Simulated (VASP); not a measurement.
# MnB5 (P-3m1) in VASP: single point with PBE

Aim: the single point of MnB5 with PBE.

All numbers are computed with VASP 6.6.1; they aren't measurements. Logs are shortened: lines on timing, memory, paths and dates and some standing lists are left out, and cuts for length are marked.

### Step 1. The cell of the first run

Symmetry: P-3m1, No. 164, trigonal system. The conventional cell has a = 2.912 Å, b = 2.912 Å, c = 7.101 Å, α = 90.00°, β = 90.00°, γ = 120.00°. Mn (site symmetry -3m) has 8 B at 1.97 to 2.19 Å within 2.6 Å. Within 2.4 Å of B (site symmetry 3m) lie 3 B at 1.78 Å and 3 Mn at 2.19 Å. Within 2.1 Å of B (site symmetry -3m) lie 2 B at 1.58 Å. B (site symmetry 3m) has 4 B at 1.58 to 1.78 Å and 1 Mn at 1.97 Å within 2.1 Å.

The cell was generated, and may not be a known phase.

### Step 2. Single point, PBE, collinear spin, ferromagnetic start

Input file INCAR:

```
PREC = Accurate
ENCUT = 500
EDIFF = 1E-6
ISMEAR = 0
SIGMA = 0.2
LREAL = F
LASPH = T
NELM = 200
ALGO = Normal
ISIF = 2
LWAVE = F
LCHARG = F
ISPIN = 2
MAGMOM = 4 0 0 0 0 0
LORBIT = 11
LMAXMIX = 4
GGA = PE
NBANDS = 27
GGA_COMPAT = F
```

Input file KPOINTS:

```
Automatic mesh
0
Gamma
  5 5 3
```

Input file POSCAR:

```
MnB5
1.0
    2.9121311257      0.0000000000      0.0000000000
   -1.4560655628      2.5219795340      0.0000000000
    0.0000000000      0.0000000000      7.1011912374
Mn B
1 5
Direct
    0.0000000000      0.0000000000      0.0000000000
    0.3333333333      0.6666666667      0.1965338897
    0.6666666667      0.3333333333      0.8034661103
    0.0000000000      0.0000000000      0.5000000000
    0.0000000000      0.0000000000      0.2772049949
    0.0000000000      0.0000000000      0.7227950051
```

Potentials or basis: VASP PAW PBE potentials, release 64 (Mn_pv, B).

Launch:

```
cat potpaw_PBE.64/Mn_pv/POTCAR potpaw_PBE.64/B/POTCAR > POTCAR
mpirun -np 1 vasp_std > vasp.out
```

OUTCAR:

```text
PREC = Accurate
   ENCUT = 500
   EDIFF = 1E-6
   ISMEAR = 0
   LREAL = F
   LASPH = T
   NELM = 200
   ISIF = 2
   ISPIN = 2
   LORBIT = 11
   GGA = PE

 ion  position               nearest neighbor table
   1  0.000  0.000  0.000-   5 1.97   6 1.97   2 2.19   3 2.19   2 2.19   3 2.19   3 2.19   2 2.19

   2  0.333  0.667  0.197-   5 1.78   5 1.78   5 1.78   1 2.19   1 2.19   1 2.19
   3  0.667  0.333  0.803-   6 1.78   6 1.78   6 1.78   1 2.19   1 2.19   1 2.19
   4  0.000  0.000  0.500-   5 1.58   6 1.58
   5  0.000  0.000  0.277-   4 1.58   2 1.78   2 1.78   2 1.78   1 1.97
   6  0.000  0.000  0.723-   4 1.58   3 1.78   3 1.78   3 1.78   1 1.97

  LATTYP: Found a hexagonal cell.
 ALAT       =     2.9121311257
 C/A-ratio  =     2.4384860883

  Lattice vectors:

 A1 = (   2.9121311257,   0.0000000000,   0.0000000000)
 A2 = (  -1.4560655628,   2.5219795340,   0.0000000000)
 A3 = (   0.0000000000,   0.0000000000,   7.1011912374)

Analysis of symmetry for initial positions (statically):
=====================================================================
 Subroutine PRICEL returns:
 Original cell was already a primitive cell.

 Routine SETGRP: Setting up the symmetry group for a
 hexagonal supercell.

 Subroutine GETGRP returns: Found 12 space group operations
 (whereof 12 operations were pure point group operations)
 out of a pool of 24 trial point group operations.

The static configuration has the point symmetry D_3d.

Analysis of symmetry for dynamics (positions and initial velocities):
=====================================================================
 Subroutine PRICEL returns:
 Original cell was already a primitive cell.

 Routine SETGRP: Setting up the symmetry group for a
 hexagonal supercell.

 Subroutine GETGRP returns: Found 12 space group operations
 (whereof 12 operations were pure point group operations)
 out of a pool of 24 trial point group operations.

The dynamic configuration has the point symmetry D_3d.

Analysis of structural, dynamic, and magnetic symmetry:
=====================================================================
 Subroutine PRICEL returns:
 Original cell was already a primitive cell.

 Routine SETGRP: Setting up the symmetry group for a
 hexagonal supercell.

 Subroutine GETGRP returns: Found 12 space group operations
 (whereof 12 operations were pure point group operations)
 out of a pool of 24 trial point group operations.

The overall configuration has the point symmetry D_3d.

 Subroutine INISYM returns: Found 12 space group operations
 (whereof 12 operations are pure point group operations),
 and found     1 'primitive' translations

----------------------------------------------------------------------------------------

                                     Primitive cell

  volume of cell :      52.1535

  direct lattice vectors                    reciprocal lattice vectors
     2.912131126  0.000000000  0.000000000     0.343391131  0.198256962  0.000000000
    -1.456065563  2.521979534  0.000000000     0.000000000  0.396513923  0.000000000
     0.000000000  0.000000000  7.101191237     0.000000000  0.000000000  0.140821443

  length of vectors
     2.912131126  2.912131126  7.101191237     0.396513923  0.396513923  0.140821443

  position of ions in fractional coordinates (direct lattice)
     0.000000000  0.000000000  0.000000000
     0.333333333  0.666666667  0.196533890
     0.666666667  0.333333333  0.803466110
     0.000000000  0.000000000  0.500000000
     0.000000000  0.000000000  0.277204995
     0.000000000  0.000000000  0.722795005

  ion indices of the primitive-cell ions
   primitive index   ion index
                 1           1
                 2           2
                 3           3
                 4           4
                 5           5
                 6           6

[... 33 lines left out ...]
  0.000000  0.000000  0.333333      2.000000
  0.200000  0.000000  0.333333      6.000000
  0.000000  0.200000  0.333333      6.000000
  0.400000  0.000000  0.333333      6.000000
  0.000000  0.400000  0.333333      6.000000
  0.200000  0.200000  0.333333     12.000000
  0.400000  0.200000  0.333333     12.000000
   k-points           NKPTS =     12   k-points in BZ     NKDIM =     12   number of bands    NBANDS=     27
   number of dos      NEDOS =    301   number of ions     NIONS =      6
   total plane-waves  NPLWV =  31104
   dimension x,y,z NGX =    24 NGY =   24 NGZ =   54
   dimension x,y,z NGXF=    48 NGYF=   48 NGZF=  108
   ions per type =               1   5
   NGX,Y,Z   is equivalent  to a cutoff of  13.70, 13.70, 12.64 a.u.
   NGXF,Y,Z  is equivalent  to a cutoff of  27.40, 27.40, 25.28 a.u.
 SYSTEM =  unknown system
   PREC   = accura    normal or accurate (medium, high low for compatibility)
   ISTART =      0    job   : 0-new  1-cont  2-samecut
   ICHARG =      2    charge: 1-file 2-atom 10-const
   ISPIN  =      2    spin polarized calculation?
   LNONCOLLINEAR =      F non collinear calculations
   LSORBIT =      F    spin-orbit coupling
   LASPH  =      T    aspherical Exc in radial PAW
   ENCUT  =  500.0 eV  36.75 Ry    6.06 a.u.   5.31  5.31 12.95*2*pi/ulx,y,z
   NELM   =    200;   NELMIN=  2; NELMDL= -5     # of ELM steps
   EDIFF  = 0.1E-05   stopping-criterion for ELM
   LREAL  =      F    real-space projection
   EDIFFG = 0.1E-04   stopping-criterion for IOM
   NSW    =      0    number of steps for IOM
   IBRION =     -1    ionic relax: 0-MD 1-quasi-New 2-CG
   NFREE  =      0    steps in history (QN), initial steepest desc. (CG)
   ISIF   =      2    stress and relaxation
   ISYM   =      2    0-nonsym 1-usesym 2-fastsym
   POTIM  = 0.5000    time-step for ionic-motion
   TEBEG  =    0.0;   TEEND  =   0.0 temperature during run
   PSTRESS=    0.0 pullay stress
   NELECT =      28.0000    total number of electrons
   NUPDOWN=      -1.0000    fix difference up-down
   EMIN   =  10.00;   EMAX   =-10.00  energy-range for DOS
   EFERMI =   0.00;   METHOD = LEGACY
   ISMEAR =     0;   SIGMA  =   0.20  broadening in eV -4-tet -1-fermi 0-gaus
   EFERMI_NEDOS =   21; number of points for ismear=-14 and -15
   IALGO  =     38    algorithm
   IMIX   =      4    mixing-type and parameters
     AMIX     =   0.40;   BMIX     =  1.00
     AMIX_MAG =   1.60;   BMIX_MAG =  1.00
  volume/ion in A,a.u.               =       8.69        58.66
  Fermi-wavevector in a.u.,A,eV,Ry     =   1.330555  2.514385 24.087449  1.770378
  Thomas-Fermi vector in A             =   2.459633
   LORBIT       =     11    0 simple, 1 ext, 2 COOP (PROOUT), +10 PAW based schemes
   GGA     = PE    functional components
   LHFCALC =     F    Hartree Fock is set to
   AEXX    =    0.0000 exact exchange contribution
   IVDW    =     0    specifies the selected vdW correction
   LEPSILON=     F    determine dielectric tensor
   LRPA    =     F    only Hartree local field effects (RPA)
 spin polarized calculation
 Gauss-broadening in eV      SIGMA  =   0.20
  energy-cutoff  :      500.00
  volume of cell :       52.15
 maximum number of plane-waves:      1345
 NGX is ok and might be reduce to    24

 number of electron      28.0000011 magnetization       0.8472409

 Free energy of the ion-electron system (eV)
  ---------------------------------------------------
  ext. energy  EPLUGINS =         0.00000000
  ---------------------------------------------------
  free energy    TOTEN  =       -40.47520342 eV

  energy without entropy =      -40.43691725  energy(sigma->0) =      -40.45606033

 E-fermi :   5.8792     XC(G=0): -11.6848

 val. band max:        5.8507463924   @ k =   0.2000   0.0000   0.3333
 cond. band min:       5.8805974114   @ k =   0.4000   0.2000   0.0000
 fundamental gap:      0.0298510189
 Fermi energy:         5.8791515058

 spin component 1

 k-point     1 :       0.0000    0.0000    0.0000
  band No.  band energies     occupation
      1     -43.1068      1.00000
      2     -42.7460      1.00000
      3     -42.7460      1.00000
      4      -7.3101      1.00000
      5      -5.7783      1.00000
      6      -3.4386      1.00000
[... 337 lines left out ...]
     25      17.1353      0.00000
     26      18.3908      0.00000
 Fermi energy:         5.8791515058

 spin component 2

 k-point     1 :       0.0000    0.0000    0.0000
  band No.  band energies     occupation
      1     -42.3471      1.00000
      2     -41.5411      1.00000
      3     -41.5411      1.00000
      4      -7.3279      1.00000
      5      -5.8182      1.00000
      6      -3.4262      1.00000
[... 337 lines left out ...]
     25      17.2076      0.00000
     26      18.4584      0.00000
 [bands above 26 left out]

------------------------ aborting loop because EDIFF is reached ----------------------------------------

  FORCE on cell =-STRESS in cart. coord.  units (eV):
  Direction    XX          YY          ZZ          XY          YZ          ZX
  --------------------------------------------------------------------------------------
  -------------------------------------------------------------------------------------
  Total        0.0051891      0.0051891     -0.0564923      0.0000000      0.0000000      0.0000000
  in kB        0.1594115      0.1594115     -1.7354673      0.0000000      0.0000000      0.0000000
  external PRESSURE =      -0.4722148 kB  Pullay stress =       0.0000000 kB

 VOLUME and BASIS-vectors are now :
 -----------------------------------------------------------------------------
  energy-cutoff  :      500.00
  volume of cell :       52.15
      direct lattice vectors                 reciprocal lattice vectors
     2.912131126  0.000000000  0.000000000     0.343391131  0.198256962  0.000000000
    -1.456065563  2.521979534  0.000000000     0.000000000  0.396513923  0.000000000
     0.000000000  0.000000000  7.101191237     0.000000000  0.000000000  0.140821443

 POSITION                                       TOTAL-FORCE (eV/Angst)
 -----------------------------------------------------------------------------------
      0.00000      0.00000      0.00000         0.000000      0.000000      0.000000
     -0.00000      1.68132      1.39562        -0.000000      0.000000      0.000585
      1.45607      0.84066      5.70557         0.000000      0.000000     -0.000585
      0.00000      0.00000      3.55060         0.000000      0.000000      0.000000
      0.00000      0.00000      1.96849         0.000000      0.000000      0.003616
      0.00000      0.00000      5.13271        -0.000000      0.000000     -0.003616
 -----------------------------------------------------------------------------------
    total drift:                                0.000000      0.000000      0.000000

  FREE ENERGIE OF THE ION-ELECTRON SYSTEM (eV)
  ---------------------------------------------------
  free  energy   TOTEN  =       -40.4752034180 eV

  energy  without entropy=      -40.4369172480  energy(sigma->0) =      -40.45606033

 total charge

# of ion       s       p       d       tot
------------------------------------------
    1        0.353   6.443   5.226  12.022
    2        0.712   1.157   0.000   1.869
    3        0.712   1.157   0.000   1.869
    4        0.818   0.988   0.000   1.806
    5        0.742   1.371   0.000   2.113
    6        0.742   1.371   0.000   2.113
--------------------------------------------------
tot          4.079  12.487   5.226  21.792

 magnetization (x)

# of ion       s       p       d       tot
------------------------------------------
    1        0.002   0.000   0.972   0.975
    2       -0.005  -0.036   0.000  -0.042
    3       -0.005  -0.036   0.000  -0.042
    4       -0.000   0.005   0.000   0.004
    5       -0.002  -0.015   0.000  -0.017
    6       -0.002  -0.015   0.000  -0.017
--------------------------------------------------
tot         -0.013  -0.098   0.972   0.862
```

Run time: 45 s. Hardware: 1 thread of Intel Xeon 8481C, shared host; peak memory 0.2 GiB.

Results:

```yaml
Free_energy: -40.4752 eV
Pressure: 0.0 GPa
Largest_force: 0.004 eV/Å
Net_moment: 0.85 μB per cell
Site_moments: Mn +0.97; B -0.04, +0.00, -0.02 (each value once) μB
Valence_electrons_inside_the_program's_atomic_spheres: Mn 12.02; B 1.87, 1.81, 2.11 (each value once)
```

Forces in eV/Å, atoms in the order of the input:
```
Mn   0.000  0.000  0.000
B    0.000  0.000  0.001
B    0.000  0.000 -0.001
B    0.000  0.000  0.000
B    0.000  0.000  0.004
B    0.000  0.000 -0.004
```

Caveat: the k points lie up to 0.50 Å⁻¹ apart; a cell with one magnetic atom can't hold antiferromagnetic order, which such compounds often take.
